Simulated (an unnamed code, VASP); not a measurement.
## VN: VASP beside the unnamed code

```
V N
1.0
     0.00000    2.09116    2.09116
     2.09116    0.00000    2.09116
     2.09116    2.09116    0.00000
V N
1 1
Direct
  0.00000 0.00000 0.00000
  0.50000 0.50000 0.50000
```

Change from the starting cell: volume scaled by 1.04, ions relaxed.

Alike in both runs: functional PBE; k mesh 19 × 19 × 19; occupations fermi-dirac, width 0.05 eV; collinear spin.

The unnamed code relaxed the structure, and its values are those at the end. VASP's run is a single point on that final structure, the one shown.

|  | VASP | unnamed code |
| --- | --- | --- |
| version | VASP 6.6.1 | unnamed code |
| potentials or method | VASP PAW PBE potentials, release 64 (V_sv, N) | plane-wave PAW, scalar-relativistic |
| plane-wave cutoff (eV) | 600 | 420 |
| valence electrons in the cell | 18 | 18 |

The unnamed code gave:

- pressure (GPa): -13.4
- net moment per atom (μB): 0.00

**Question.** What did VASP give for the same quantities?

**Answer.** Pressure (GPa): -12.9; net moment per atom (μB): 0.00.

The unnamed code's warnings: seeded moment not kept, stress scf threshold loose.

Time and hardware:

- unnamed code: 38 s of wall time on 1 thread of an Intel Xeon at 2.5 GHz (Skylake/Cascade Lake), started by `dft run input.yaml --threads 1 --pin off --max-ram 3072MiB --backend cpu --events-out ev --progress --plain --runs-dir out`.

Each time is that of a single run on a shared host, so it is rough. The unnamed code's time covers its whole relaxation. The unnamed code was a development build. These times show the scale of the cost.
